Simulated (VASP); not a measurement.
## Fe: single point with PBE

Crystal: Fe.

```
Fe
1.0
     2.43416    0.00000    0.00000
    -1.21708    2.10804    0.00000
     0.00000    0.00000    3.88035
Fe
2
Direct
  0.33333 0.66667 0.25000
  0.66667 0.33333 0.75000
```

This cell differs from its parent crystal: zz strain of +1 %.

| Item | Value |
| --- | --- |
| Program | VASP 6.6.1 |
| Task | single point |
| Functional | PBE |
| Potentials or basis | VASP PAW PBE potentials, release 64 (Fe) |
| Cutoff | 600 eV |
| k mesh | 17 × 17 × 10 |
| Occupations | fermi-dirac, width 0.08 eV |
| Spin | no spin polarisation |

```yaml
Pressure: 6.8 GPa
Band_gap_on_the_k_mesh: zero (bands 8 and 9 overlap by 1.91 eV)
```

Stress tensor (GPa, compression positive):
```
8.00 0.00 0.00
0.00 8.00 0.00
0.00 0.00 4.32
```

Levels at points of the mesh, in eV from the Fermi level:
```
           k point  band 4  band 5  band 6  band 7  band 8  band 9  band 10  band 11  band 12  band 13
(0.00, 0.00, 0.00)   -1.70   -1.63   -1.23   -1.23   -0.83   -0.83     0.44     0.73     0.73     8.89
(0.00, 0.00, 0.50)   -2.17   -1.81   -1.81   -1.81   -1.81    0.33     0.33     0.33     0.33    17.24
```

It took 32 s on 1 thread of AMD EPYC 9R45 96-Core Processor (Zen 5) (shared host), peak memory 0.15 GiB.

Caveat: the cell differs from its parent crystal (zz strain of +1 %); the cell stands under pressure; the run has no spin polarisation. Spin polarisation is off, so any magnetic state and its effect on volume and gap are missing.
